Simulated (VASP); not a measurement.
# Cu2O (P4_2/nnm) in VASP: notebook

The runs below take Cu2O through single point, with PBE.

All numbers are computed with VASP 6.6.1; they aren't measurements. Logs are shortened: lines on timing, memory, paths and dates and some standing lists are left out, and cuts for length are marked.

## (1) The cell of the first run

The structure is tetragonal, space group P4_2/nnm (No. 134). The conventional cell has a = 4.298 Å, b = 4.298 Å, c = 4.169 Å, α = 90.00°, β = 90.00°, γ = 90.00°. Cu (site symmetry 2/m) has 2 O at 1.84 Å within 2.4 Å. Within 2.4 Å of O (site symmetry -42m) lie 4 Cu at 1.84 Å.

## (2) Single point, PBE (strain along c alone, the other axes held: -3.0 %)

INCAR reads:

```
ALGO     = Normal         # electronic algorithm
EDIFF    = 1E-6           # SCF threshold, eV
ENCUT    = 600            # plane-wave cutoff, eV
GGA      = PE             # functional
GGA_COMPAT= False        
ISIF     = 2              # what is computed and relaxed
ISMEAR   = 0              # smearing method
LASPH    = True           # aspherical terms in the spheres
LCHARG   = False          # write CHGCAR
LREAL    = False          # projectors in reciprocal space
LWAVE    = False          # write WAVECAR
NBANDS   = 37             # bands
NELM     = 120            # most SCF steps
PREC     = Accurate       # precision mode
SIGMA    = 0.02           # smearing width, eV
```

KPOINTS reads:

```
k-points
0
Gamma
  8 8 8
```

POSCAR reads:

```
Cu2O
1.0
    4.2982410474      0.0000000000      0.0000000000
    0.0000000000      4.2982410474      0.0000000000
    0.0000000000      0.0000000000      4.1692938160
Cu O
4 2
Direct
    0.2500000000      0.2500000000      0.2500000000
    0.2500000000      0.7500000000      0.7500000000
    0.7500000000      0.7500000000      0.2500000000
    0.7500000000      0.2500000000      0.7500000000
    0.0000000000      0.0000000000      0.0000000000
    0.5000000000      0.5000000000      0.5000000000
```

Potentials or basis: VASP PAW PBE potentials, release 64 (Cu, O).

The run is started by

```
cat potpaw_PBE.64/Cu/POTCAR potpaw_PBE.64/O/POTCAR > POTCAR
mpirun -np 1 vasp_std > vasp.out
```

OUTCAR:

```text
EDIFF = 1E-6
   ENCUT = 600
   GGA = PE
   ISIF = 2
   ISMEAR = 0
   LASPH = True
   LREAL = False
   NELM = 120
   PREC = Accurate

 ion  position               nearest neighbor table
   1  0.250  0.250  0.250-   5 1.84   6 1.84
   2  0.250  0.750  0.750-   5 1.84   6 1.84
   3  0.750  0.750  0.250-   5 1.84   6 1.84
   4  0.750  0.250  0.750-   5 1.84   6 1.84
   5  0.000  0.000  0.000-   1 1.84   2 1.84   3 1.84   4 1.84
   6  0.500  0.500  0.500-   1 1.84   2 1.84   3 1.84   4 1.84

  LATTYP: Found a simple tetragonal cell.
 ALAT       =     4.2982410474
 C/A-ratio  =     0.9700000000

  Lattice vectors:

 A1 = (   4.2982410474,   0.0000000000,   0.0000000000)
 A2 = (   0.0000000000,   4.2982410474,   0.0000000000)
 A3 = (   0.0000000000,   0.0000000000,   4.1692938160)

Analysis of symmetry for initial positions (statically):
=====================================================================
 Subroutine PRICEL returns:
 Original cell was already a primitive cell.

 Routine SETGRP: Setting up the symmetry group for a
 simple tetragonal supercell.

 Subroutine GETGRP returns: Found 16 space group operations
 (whereof  8 operations were pure point group operations)
 out of a pool of 16 trial point group operations.

The static configuration has the point symmetry D_2d.
 The point group associated with its full space group is D_4h.

Analysis of symmetry for dynamics (positions and initial velocities):
=====================================================================
 Subroutine PRICEL returns:
 Original cell was already a primitive cell.

 Routine SETGRP: Setting up the symmetry group for a
 simple tetragonal supercell.

 Subroutine GETGRP returns: Found 16 space group operations
 (whereof  8 operations were pure point group operations)
 out of a pool of 16 trial point group operations.

The dynamic configuration has the point symmetry D_2d.
 The point group associated with its full space group is D_4h.

 Subroutine INISYM returns: Found 16 space group operations
 (whereof  8 operations are pure point group operations),
 and found     1 'primitive' translations

----------------------------------------------------------------------------------------

                                     Primitive cell

  volume of cell :      77.0272

  direct lattice vectors                    reciprocal lattice vectors
     4.298241047  0.000000000  0.000000000     0.232653308  0.000000000  0.000000000
     0.000000000  4.298241047  0.000000000     0.000000000  0.232653308  0.000000000
     0.000000000  0.000000000  4.169293816     0.000000000  0.000000000  0.239848772

  length of vectors
     4.298241047  4.298241047  4.169293816     0.232653308  0.232653308  0.239848772

  position of ions in fractional coordinates (direct lattice)
     0.250000000  0.250000000  0.250000000
     0.250000000  0.750000000  0.750000000
     0.750000000  0.750000000  0.250000000
     0.750000000  0.250000000  0.750000000
     0.000000000  0.000000000  0.000000000
     0.500000000  0.500000000  0.500000000

  ion indices of the primitive-cell ions
   primitive index   ion index
                 1           1
                 2           2
                 3           3
                 4           4
                 5           5
                 6           6

----------------------------------------------------------------------------------------

 KPOINTS: k-points

Automatic generation of k-mesh.
 Grid dimensions read from file:
 generate k-points for:    8    8    8

 Generating k-lattice:

  Cartesian coordinates                     Fractional coordinates (reciprocal lattice)
     0.029081664  0.000000000  0.000000000     0.125000000  0.000000000  0.000000000
     0.000000000  0.029081664  0.000000000     0.000000000  0.125000000  0.000000000
     0.000000000  0.000000000  0.029981096     0.000000000  0.000000000  0.125000000

  Length of vectors
     0.029081664  0.029081664  0.029981096

  Shift w.r.t. Gamma in fractional coordinates (k-lattice)
     0.000000000  0.000000000  0.000000000

 Subroutine IBZKPT returns following result:
 ===========================================

 Found     75 irreducible k-points:

 Following reciprocal coordinates:
            Coordinates               Weight
  0.000000  0.000000  0.000000      1.000000
  0.125000  0.000000  0.000000      4.000000
  0.250000  0.000000  0.000000      4.000000
  0.375000  0.000000  0.000000      4.000000
  0.500000  0.000000  0.000000      2.000000
  0.125000  0.125000  0.000000      4.000000
[... 16 lines left out ...]
  0.375000  0.125000  0.125000     16.000000
  0.500000  0.125000  0.125000      8.000000
 [... further k-points ...]
   k-points           NKPTS =     75   k-points in BZ     NKDIM =     75   number of bands    NBANDS=     37
   number of dos      NEDOS =    301   number of ions     NIONS =      6
   total plane-waves  NPLWV =  46656
   dimension x,y,z NGX =    36 NGY =   36 NGZ =   36
   dimension x,y,z NGXF=    72 NGYF=   72 NGZF=   72
   ions per type =               4   2
   NGX,Y,Z   is equivalent  to a cutoff of  13.92, 13.92, 14.35 a.u.
   NGXF,Y,Z  is equivalent  to a cutoff of  27.85, 27.85, 28.71 a.u.
 SYSTEM =  unknown system
   PREC   = accura    normal or accurate (medium, high low for compatibility)
   ISTART =      0    job   : 0-new  1-cont  2-samecut
   ICHARG =      2    charge: 1-file 2-atom 10-const
   ISPIN  =      1    spin polarized calculation?
   LNONCOLLINEAR =      F non collinear calculations
   LSORBIT =      F    spin-orbit coupling
   LASPH  =      T    aspherical Exc in radial PAW
   ENCUT  =  600.0 eV  44.10 Ry    6.64 a.u.   8.58  8.58  8.33*2*pi/ulx,y,z
   NELM   =    120;   NELMIN=  2; NELMDL= -5     # of ELM steps
   EDIFF  = 0.1E-05   stopping-criterion for ELM
   LREAL  =      F    real-space projection
   EDIFFG = 0.1E-04   stopping-criterion for IOM
   NSW    =      0    number of steps for IOM
   IBRION =     -1    ionic relax: 0-MD 1-quasi-New 2-CG
   NFREE  =      0    steps in history (QN), initial steepest desc. (CG)
   ISIF   =      2    stress and relaxation
   ISYM   =      2    0-nonsym 1-usesym 2-fastsym
   POTIM  = 0.5000    time-step for ionic-motion
   TEBEG  =    0.0;   TEEND  =   0.0 temperature during run
   PSTRESS=    0.0 pullay stress
   NELECT =      56.0000    total number of electrons
   NUPDOWN=      -1.0000    fix difference up-down
   EMIN   =  10.00;   EMAX   =-10.00  energy-range for DOS
   EFERMI =   0.00;   METHOD = LEGACY
   ISMEAR =     0;   SIGMA  =   0.02  broadening in eV -4-tet -1-fermi 0-gaus
   EFERMI_NEDOS =   21; number of points for ismear=-14 and -15
   IALGO  =     38    algorithm
   IMIX   =      4    mixing-type and parameters
     AMIX     =   0.40;   BMIX     =  1.00
     AMIX_MAG =   1.60;   BMIX_MAG =  1.00
  volume/ion in A,a.u.               =      12.84        86.63
  Fermi-wavevector in a.u.,A,eV,Ry     =   1.472051  2.781773 29.482925  2.166934
  Thomas-Fermi vector in A             =   2.587112
   LORBIT       =      0    0 simple, 1 ext, 2 COOP (PROOUT), +10 PAW based schemes
   GGA     = PE    functional components
   LHFCALC =     F    Hartree Fock is set to
   AEXX    =    0.0000 exact exchange contribution
   IVDW    =     0    specifies the selected vdW correction
   LEPSILON=     F    determine dielectric tensor
   LRPA    =     F    only Hartree local field effects (RPA)
 non-spin polarized calculation
 Gauss-broadening in eV      SIGMA  =   0.02
  energy-cutoff  :      600.00
  volume of cell :       77.03
 maximum number of plane-waves:      2596
 NGX is ok and might be reduce to    36
   NGX = 17   NGY = 17   NGZ = 17

 number of electron      55.9999974 magnetization

 Free energy of the ion-electron system (eV)
  ---------------------------------------------------
  ext. energy  EPLUGINS =         0.00000000
  ---------------------------------------------------
  free energy    TOTEN  =       -27.24986659 eV

  energy without entropy =      -27.24986659  energy(sigma->0) =      -27.24986659

 E-fermi :   5.0226     XC(G=0): -11.0660

 val. band max:        4.8610375245   @ k =   0.0000   0.0000   0.0000
 cond. band min:       5.3581709502   @ k =   0.0000   0.0000   0.0000
 fundamental gap:      0.4971334257
 Fermi energy:         5.0225923673

 k-point     1 :       0.0000    0.0000    0.0000
  band No.  band energies     occupation
      1     -15.3746      2.00000
      2     -14.6306      2.00000
      3      -2.5048      2.00000
      4      -2.5048      2.00000
      5      -2.3767      2.00000
      6      -0.0709      2.00000
[... 29 lines left out ...]
     36      14.0397      0.00000
     37      14.4006      0.00000

 k-point     2 :       0.1250    0.0000    0.0000
  band No.  band energies     occupation
      1     -15.3462      2.00000
      2     -14.6586      2.00000
      3      -2.4629      2.00000
      4      -2.4454      2.00000
      5      -2.3203      2.00000
      6      -0.4666      2.00000
[... 29 lines left out ...]
     36      13.6663      0.00000
     37      14.0399      0.00000

 k-point     3 :       0.2500    0.0000    0.0000
  band No.  band energies     occupation
      1     -15.2652      2.00000
      2     -14.7386      2.00000
      3      -2.3354      2.00000
      4      -2.2756      2.00000
      5      -2.1602      2.00000
      6      -0.9398      2.00000
[... 29 lines left out ...]
     36      13.0872      0.00000
     37      13.4147      0.00000
[... 761 lines left out ...]
 k-point    23 :       0.3750    0.1250    0.1250
  band No.  band energies     occupation
      1     -15.1213      2.00000
      2     -14.8691      2.00000
      3      -2.3700      2.00000
      4      -2.0352      2.00000
      5      -1.8116      2.00000
      6      -1.4603      2.00000
[... 29 lines left out ...]
     36      13.8513      0.00000
     37      14.1624      0.00000

 k-point    24 :       0.5000    0.1250    0.1250
  band No.  band energies     occupation
      1     -15.0291      2.00000
      2     -14.9593      2.00000
      3      -2.2724      2.00000
      4      -1.9797      2.00000
      5      -1.8973      2.00000
      6      -1.2786      2.00000
[... 29 lines left out ...]
     36      13.5415      0.00000
     37      14.8761      0.00000

 [... further k-points ...]

------------------------ aborting loop because EDIFF is reached ----------------------------------------

  FORCE on cell =-STRESS in cart. coord.  units (eV):
  Direction    XX          YY          ZZ          XY          YZ          ZX
  --------------------------------------------------------------------------------------
  -------------------------------------------------------------------------------------
  Total        2.0989743      2.0989743      2.3003404      0.0000000      0.0000000     -0.0000000
  in kB       43.6589885     43.6589885     47.8474337      0.0000000      0.0000000     -0.0000000
  external PRESSURE =      45.0551369 kB  Pullay stress =       0.0000000 kB

 VOLUME and BASIS-vectors are now :
 -----------------------------------------------------------------------------
  energy-cutoff  :      600.00
  volume of cell :       77.03
      direct lattice vectors                 reciprocal lattice vectors
     4.298241047  0.000000000  0.000000000     0.232653308  0.000000000  0.000000000
     0.000000000  4.298241047  0.000000000     0.000000000  0.232653308  0.000000000
     0.000000000  0.000000000  4.169293816     0.000000000  0.000000000  0.239848772

 POSITION                                       TOTAL-FORCE (eV/Angst)
 -----------------------------------------------------------------------------------
      1.07456      1.07456      1.04232         0.000000     -0.000000      0.000000
      1.07456      3.22368      3.12697        -0.000000      0.000000     -0.000000
      3.22368      3.22368      1.04232        -0.000000      0.000000      0.000000
      3.22368      1.07456      3.12697        -0.000000     -0.000000     -0.000000
      0.00000      0.00000      0.00000        -0.000000      0.000000     -0.000000
      2.14912      2.14912      2.08465        -0.000000      0.000000     -0.000000
 -----------------------------------------------------------------------------------
    total drift:                                0.000000      0.000000      0.000000

  FREE ENERGIE OF THE ION-ELECTRON SYSTEM (eV)
  ---------------------------------------------------
  free  energy   TOTEN  =       -27.2498665902 eV

  energy  without entropy=      -27.2498665902  energy(sigma->0) =      -27.24986659
```

Run time: 5.2 min. Hardware: 1 thread of Intel Xeon 8259CL, shared host; peak memory 0.33 GiB.

Results:

| Property | Result |
| --- | --- |
| Free energy | -27.2499 eV |
| Pressure | 4.5 GPa |
| Band gap on the k mesh | 0.50 eV |

Caveat: the cell differs from its parent crystal (strain along c alone, the other axes held: -3.0 %); the cell stands under pressure.

(Part 1 of 2 ends here.)
